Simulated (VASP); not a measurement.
# InP in VASP: single point with PBE

Aim: the single point of InP with PBE.

Everything below comes from runs of VASP 6.6.1. Logs are shortened: lines on timing, memory, paths and dates and some standing lists are left out, and cuts for length are marked.

**1. The cell of the first run**

The cell holds a slab with vacuum, 14 atoms: a = 4.214 Å, b = 5.960 Å, c = 27.643 Å, α = 90.00°, β = 90.00°, γ = 90.00°.

**2. Single point, PBE**

Input file INCAR:

```
SYSTEM = InP
ALGO     = Normal         ! electronic algorithm
DIPOL    = 0.5 0.5 0.500
EDIFF    = 1E-7           ! SCF threshold, eV
ENCUT    = 520            ! plane-wave cutoff, eV
GGA      = PE             ! functional
IDIPOL   = 3            
ISIF     = 2              ! what is computed and relaxed
ISMEAR   = 0              ! smearing method
KPAR     = 4            
LASPH    = .TRUE.         ! aspherical terms in the spheres
LCHARG   = .FALSE.        ! write CHGCAR
LDIPOL   = .TRUE.       
LREAL    = .FALSE.        ! projectors in reciprocal space
LWAVE    = .FALSE.        ! write WAVECAR
NBANDS   = 76             ! bands
NELM     = 80             ! most SCF steps
PREC     = Accurate       ! precision mode
SIGMA    = 0.05           ! smearing width, eV
```

Input file KPOINTS:

```
k-points
0
G
  8 6 1
  0 0 0
```

Input file POSCAR:

```
InP
1.0
    4.2144047905      0.0000000000      0.0000000000
    0.0000000000      5.9600684120      0.0000000000
    0.0000000000      0.0000000000     27.6432143714
In P
7 7
Direct
    0.5000000000      0.5000000000      0.2713143233
    0.0000000000      0.0000000000      0.3475428822
    0.5000000000      0.5000000000      0.4237714411
    0.0000000000      0.0000000000      0.5000000000
    0.5000000000      0.5000000000      0.5762285589
    0.0000000000      0.0000000000      0.6524571178
    0.5000000000      0.5000000000      0.7286856767
    0.0000000000      0.7500000000      0.2713143233
    0.5000000000      0.2500000000      0.3475428822
    0.0000000000      0.7500000000      0.4237714411
    0.5000000000      0.2500000000      0.5000000000
    0.0000000000      0.7500000000      0.5762285589
    0.5000000000      0.2500000000      0.6524571178
    0.0000000000      0.7500000000      0.7286856767
```

Potentials or basis: VASP PAW PBE potentials, release 64 (In_d, P).

Run with:

```bash
$ cat potpaw_PBE.64/In_d/POTCAR potpaw_PBE.64/P/POTCAR > POTCAR
$ mpirun -np 4 vasp_std > vasp.out
```

OUTCAR:

```text
SYSTEM = InP
   EDIFF = 1E-7
   ENCUT = 520
   GGA = PE
   ISIF = 2
   ISMEAR = 0
   LASPH = .TRUE.
   LREAL = .FALSE.
   NELM = 80
   PREC = Accurate

 ion  position               nearest neighbor table
   1  0.500  0.500  0.271-   9 2.58   8 2.58   8 2.58
   2  0.000  0.000  0.348-  10 2.58   8 2.58   9 2.58   9 2.58
   3  0.500  0.500  0.424-   9 2.58  11 2.58  10 2.58  10 2.58
   4  0.000  0.000  0.500-  10 2.58  12 2.58  11 2.58  11 2.58
   5  0.500  0.500  0.576-  11 2.58  13 2.58  12 2.58  12 2.58
   6  0.000  0.000  0.652-  12 2.58  14 2.58  13 2.58  13 2.58
   7  0.500  0.500  0.729-  13 2.58  14 2.58  14 2.58
   8  0.000  0.750  0.271-   2 2.58   1 2.58   1 2.58
   9  0.500  0.250  0.348-   3 2.58   1 2.58   2 2.58   2 2.58
  10  0.000  0.750  0.424-   2 2.58   4 2.58   3 2.58   3 2.58
  11  0.500  0.250  0.500-   3 2.58   5 2.58   4 2.58   4 2.58
  12  0.000  0.750  0.576-   4 2.58   6 2.58   5 2.58   5 2.58
  13  0.500  0.250  0.652-   5 2.58   7 2.58   6 2.58   6 2.58
  14  0.000  0.750  0.729-   6 2.58   7 2.58   7 2.58

  LATTYP: Found a simple orthorhombic cell.
 ALAT       =     4.2144047905
 B/A-ratio  =     1.4142135624
 C/A-ratio  =     6.5592214667

  Lattice vectors:

 A1 = (   4.2144047905,   0.0000000000,   0.0000000000)
 A2 = (   0.0000000000,   5.9600684120,   0.0000000000)
 A3 = (   0.0000000000,   0.0000000000,  27.6432143714)

Analysis of symmetry for initial positions (statically):
=====================================================================
 Subroutine PRICEL returns:
 Original cell was already a primitive cell.

 Routine SETGRP: Setting up the symmetry group for a
 simple orthorhombic supercell.

 Subroutine GETGRP returns: Found  4 space group operations
 (whereof  4 operations were pure point group operations)
 out of a pool of  8 trial point group operations.

The static configuration has the point symmetry C_2v.

Analysis of symmetry for dynamics (positions and initial velocities):
=====================================================================
 Subroutine PRICEL returns:
 Original cell was already a primitive cell.

 Routine SETGRP: Setting up the symmetry group for a
 simple orthorhombic supercell.

 Subroutine GETGRP returns: Found  4 space group operations
 (whereof  4 operations were pure point group operations)
 out of a pool of  8 trial point group operations.

The dynamic configuration has the point symmetry C_2v.

 Subroutine INISYM returns: Found  4 space group operations
 (whereof  4 operations are pure point group operations),
 and found     1 'primitive' translations

----------------------------------------------------------------------------------------

                                     Primitive cell

  volume of cell :     694.3462

  direct lattice vectors                    reciprocal lattice vectors
     4.214404790  0.000000000  0.000000000     0.237281431  0.000000000  0.000000000
     0.000000000  5.960068412  0.000000000     0.000000000  0.167783309  0.000000000
     0.000000000  0.000000000 27.643214371     0.000000000  0.000000000  0.036175243

  length of vectors
     4.214404790  5.960068412 27.643214371     0.237281431  0.167783309  0.036175243

  position of ions in fractional coordinates (direct lattice)
     0.500000000  0.500000000  0.271314323
     0.000000000  0.000000000  0.347542882
     0.500000000  0.500000000  0.423771441
     0.000000000  0.000000000  0.500000000
     0.500000000  0.500000000  0.576228559
     0.000000000  0.000000000  0.652457118
     0.500000000  0.500000000  0.728685677
     0.000000000  0.750000000  0.271314323
     0.500000000  0.250000000  0.347542882
     0.000000000  0.750000000  0.423771441
     0.500000000  0.250000000  0.500000000
     0.000000000  0.750000000  0.576228559
     0.500000000  0.250000000  0.652457118
     0.000000000  0.750000000  0.728685677

  ion indices of the primitive-cell ions
   primitive index   ion index
                 1           1
                 2           2
                 3           3
                 4           4
                 5           5
                 6           6
[... 23 lines left out ...]

  Length of vectors
     0.029660179  0.027963885  0.036175243

  Shift w.r.t. Gamma in fractional coordinates (k-lattice)
     0.000000000  0.000000000  0.000000000

 Subroutine IBZKPT returns following result:
 ===========================================

 Found     20 irreducible k-points:

 Following reciprocal coordinates:
            Coordinates               Weight
  0.000000  0.000000  0.000000      1.000000
  0.125000  0.000000  0.000000      2.000000
  0.250000  0.000000  0.000000      2.000000
  0.375000  0.000000  0.000000      2.000000
  0.500000  0.000000  0.000000      1.000000
  0.000000  0.166667  0.000000      2.000000
[... 12 lines left out ...]
  0.375000  0.500000  0.000000      2.000000
  0.500000  0.500000  0.000000      1.000000
   k-points           NKPTS =     20   k-points in BZ     NKDIM =     20   number of bands    NBANDS=     76
   number of dos      NEDOS =    301   number of ions     NIONS =     14
   total plane-waves  NPLWV = 322560
   dimension x,y,z NGX =    32 NGY =   48 NGZ =  210
   dimension x,y,z NGXF=    64 NGYF=   96 NGZF=  420
   ions per type =               7   7
   NGX,Y,Z   is equivalent  to a cutoff of  12.62, 13.39, 12.63 a.u.
   NGXF,Y,Z  is equivalent  to a cutoff of  25.25, 26.78, 25.26 a.u.
 SYSTEM =  InP
   PREC   = accura    normal or accurate (medium, high low for compatibility)
   ISTART =      0    job   : 0-new  1-cont  2-samecut
   ICHARG =      2    charge: 1-file 2-atom 10-const
   ISPIN  =      1    spin polarized calculation?
   LNONCOLLINEAR =      F non collinear calculations
   LSORBIT =      F    spin-orbit coupling
   LASPH  =      T    aspherical Exc in radial PAW
   ENCUT  =  520.0 eV  38.22 Ry    6.18 a.u.   7.84 11.08 51.40*2*pi/ulx,y,z
   NELM   =     80;   NELMIN=  2; NELMDL= -5     # of ELM steps
   EDIFF  = 0.1E-06   stopping-criterion for ELM
   LREAL  =      F    real-space projection
   EDIFFG = 0.1E-05   stopping-criterion for IOM
   NSW    =      0    number of steps for IOM
   IBRION =     -1    ionic relax: 0-MD 1-quasi-New 2-CG
   NFREE  =      0    steps in history (QN), initial steepest desc. (CG)
   ISIF   =      2    stress and relaxation
   ISYM   =      2    0-nonsym 1-usesym 2-fastsym
   POTIM  = 0.5000    time-step for ionic-motion
   TEBEG  =    0.0;   TEEND  =   0.0 temperature during run
   PSTRESS=    0.0 pullay stress
   NELECT =     126.0000    total number of electrons
   NUPDOWN=      -1.0000    fix difference up-down
   EMIN   =  10.00;   EMAX   =-10.00  energy-range for DOS
   EFERMI =   0.00;   METHOD = LEGACY
   ISMEAR =     0;   SIGMA  =   0.05  broadening in eV -4-tet -1-fermi 0-gaus
   EFERMI_NEDOS =   21; number of points for ismear=-14 and -15
   IALGO  =     38    algorithm
   IMIX   =      4    mixing-type and parameters
     AMIX     =   0.40;   BMIX     =  1.00
     AMIX_MAG =   1.60;   BMIX_MAG =  1.00
  volume/ion in A,a.u.               =      49.60       334.69
  Fermi-wavevector in a.u.,A,eV,Ry     =   0.926843  1.751480 11.687929  0.859039
  Thomas-Fermi vector in A             =   2.052849
   LORBIT       =      0    0 simple, 1 ext, 2 COOP (PROOUT), +10 PAW based schemes
   GGA     = PE    functional components
   LHFCALC =     F    Hartree Fock is set to
   AEXX    =    0.0000 exact exchange contribution
   IVDW    =     0    specifies the selected vdW correction
   LEPSILON=     F    determine dielectric tensor
   LRPA    =     F    only Hartree local field effects (RPA)
 non-spin polarized calculation
 Gauss-broadening in eV      SIGMA  =   0.05
  energy-cutoff  :      520.00
  volume of cell :      694.35
 maximum number of plane-waves:     18752
 NGX is ok and might be reduce to    32

 dipolmoment           0.000000      0.000000     -0.000000 electrons x Angstroem

 number of electron     126.0000059 magnetization

 dipolmoment           0.000000      0.000000      0.000000 electrons x Angstroem

 Free energy of the ion-electron system (eV)
  ---------------------------------------------------
  ext. energy  EPLUGINS =         0.00000000
  ---------------------------------------------------
  free energy    TOTEN  =       -55.83278119 eV

  energy without entropy =      -55.83278114  energy(sigma->0) =      -55.83278116

 E-fermi :   0.4693     XC(G=0):  -5.3722

 val. band max:        0.3035508831   @ k =   0.0000   0.1667   0.0000
 cond. band min:       0.6269303300   @ k =   0.0000   0.0000   0.0000
 fundamental gap:      0.3233794470
 Fermi energy:         0.4692998686

 k-point     1 :       0.0000    0.0000    0.0000
  band No.  band energies     occupation
      1     -14.0896      2.00000
      2     -14.0875      2.00000
      3     -14.0679      2.00000
      4     -14.0676      2.00000
      5     -14.0369      2.00000
      6     -13.9978      2.00000
[... 1549 lines left out ...]
     74       4.6651      0.00000
     75       4.6959      0.00000
 [bands above 75 left out]

------------------------ aborting loop because EDIFF is reached ----------------------------------------

 vacuum level on the upper side and lower side of the slab       (xc-potential included)        -0.078        -0.078

  FORCE on cell =-STRESS in cart. coord.  units (eV):
  Direction    XX          YY          ZZ          XY          YZ          ZX
  --------------------------------------------------------------------------------------
  -------------------------------------------------------------------------------------
  Total       -2.6160658     -2.6976677      0.8178982      0.0000000      0.0000000      0.0000000
  in kB       -6.0364724     -6.2247655      1.8872690      0.0000000      0.0000000      0.0000000
  external PRESSURE =      -3.4579897 kB  Pullay stress =       0.0000000 kB

 VOLUME and BASIS-vectors are now :
 -----------------------------------------------------------------------------
  energy-cutoff  :      520.00
  volume of cell :      694.35
      direct lattice vectors                 reciprocal lattice vectors
     4.214404790  0.000000000  0.000000000     0.237281431  0.000000000  0.000000000
     0.000000000  5.960068412  0.000000000     0.000000000  0.167783309  0.000000000
     0.000000000  0.000000000 27.643214371     0.000000000  0.000000000  0.036175243

 POSITION                                       TOTAL-FORCE (eV/Angst)
 -----------------------------------------------------------------------------------
      2.10720      2.98003      7.50000        -0.000000      1.084704      1.092844
      0.00000      0.00000      9.60720         0.000000     -0.325227      0.101175
      2.10720      2.98003     11.71440         0.000000      0.261268      0.088113
      0.00000      0.00000     13.82161         0.000000     -0.140579     -0.000000
      2.10720      2.98003     15.92881         0.000000      0.261268     -0.088113
      0.00000      0.00000     18.03601         0.000000     -0.325227     -0.101175
      2.10720      2.98003     20.14321        -0.000000      1.084704     -1.092844
      0.00000      4.47005      7.50000         0.000000     -0.335190     -1.086279
      2.10720      1.49002      9.60720         0.000000     -0.532550     -0.311939
      0.00000      4.47005     11.71440         0.000000     -0.035655      0.097041
      2.10720      1.49002     13.82161         0.000000     -0.094124     -0.000000
      0.00000      4.47005     15.92881         0.000000     -0.035655     -0.097041
      2.10720      1.49002     18.03601         0.000000     -0.532550      0.311939
      0.00000      4.47005     20.14321         0.000000     -0.335190      1.086279
 -----------------------------------------------------------------------------------
    total drift:                                0.000000      0.000342     -0.000000

  FREE ENERGIE OF THE ION-ELECTRON SYSTEM (eV)
  ---------------------------------------------------
  free  energy   TOTEN  =       -55.8327811939 eV

  energy  without entropy=      -55.8327811352  energy(sigma->0) =      -55.83278116

 vacuum level on the upper side and lower side of the slab         4.971         4.971
```

Run time: 17 min. Hardware: 4 MPI ranks of Oxide Virtual Turin-like, shared host; peak memory 1.1 GiB.

Results:

```yaml
Free_energy: -55.8328 eV
Largest_force: 1.540 eV/Å
Band_gap_on_the_k_mesh: 0.32 eV (least direct gap 0.34 eV)
```

Forces on the atoms (eV/Å):
```
In   0.000  1.085  1.093
In   0.000 -0.325  0.101
In   0.000  0.261  0.088
In   0.000 -0.141  0.000
In   0.000  0.261 -0.088
In   0.000 -0.325 -0.101
In   0.000  1.085 -1.093
P    0.000 -0.335 -1.086
P    0.000 -0.533 -0.312
P    0.000 -0.036  0.097
P    0.000 -0.094  0.000
P    0.000 -0.036 -0.097
P    0.000 -0.533  0.312
P    0.000 -0.335  1.086
```

Caveat: semilocal functionals underestimate gaps, and a narrow one can read as zero; spin-orbit coupling is left out, which moves the levels of the heavy elements.
